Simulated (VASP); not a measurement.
Wanted: the native input for a VASP 6.6.1 run.

| Property | Result |
| --- | --- |
| Task | single point |
| Functional | PBEsol |
| Dispersion | D3(BJ) |
| Potentials or basis | VASP PAW PBE potentials, release 64 (S, W_sv, Se) |
| Cutoff | 400 eV |
| k mesh | 12 × 12 × 1 |
| Occupations | gaussian, width 0.04 eV |
| Spin | no spin polarisation |
| Dipole correction | yes |
| Further INCAR settings | ALGO = Normal; EDIFF = 1e-06; NBANDS = 35; NELMDL = -8 |

The structure of W2SeS3 (an interface model) lies in POSCAR:

```
W2SeS3
1.0
    3.1236330269      0.0000000000      0.0000000000
   -1.5618165135      2.7051455534      0.0000000000
    0.0000000000      0.0000000000     24.5400000000
S W Se
3 2 1
Direct
    0.6666666667      0.3333333333      0.3135665707
    0.6666666667      0.3333333333      0.4415010069
    0.0000000000      0.0000000000      0.5544007069
    0.3333333333      0.6666666667      0.3776481389
    0.3333333333      0.6666666667      0.6178154532
    0.0000000000      0.0000000000      0.6885481561
```

The input as run:

INCAR

```
SYSTEM = W2SeS3
  ALGO = Normal
  DIPOL = 0.5 0.5 0.499
  EDIFF = 1E-6
  ENCUT = 400
  GGA = PS
  GGA_COMPAT = .FALSE.
  IDIPOL = 3
  ISIF = 2
  ISMEAR = 0
  IVDW = 12
  LASPH = .TRUE.
  LCHARG = .FALSE.
  LDIPOL = .TRUE.
  LREAL = .FALSE.
  LWAVE = .FALSE.
  NBANDS = 35
  NELM = 120
  NELMDL = -8
  PREC = Accurate
  SIGMA = 0.04
```

KPOINTS

```
k-points
0
G
  12 12 1
  0 0 0
```

Potentials or basis: VASP PAW PBE potentials, release 64 (S, W_sv, Se).

Run with:

```sh
$ cat potpaw_PBE.64/S/POTCAR potpaw_PBE.64/W_sv/POTCAR potpaw_PBE.64/Se/POTCAR > POTCAR
$ mpirun -np 1 vasp_std > vasp.out
```

It gave:

The largest force is 0.069 eV/Å and the band gap on the k mesh is 1.06 eV (least direct gap 2.02 eV). The dispersion energy per atom is -0.346 eV.

Caveat: the PAW data sets were made with another functional, which shifts forces and pressure a little; spin-orbit coupling is left out, which moves the levels of the heavy elements.

It took 100 s on 1 thread of Intel(R) Xeon(R) Platinum 8488C (Sapphire Rapids), with other jobs on the host, peak memory 0.28 GiB.
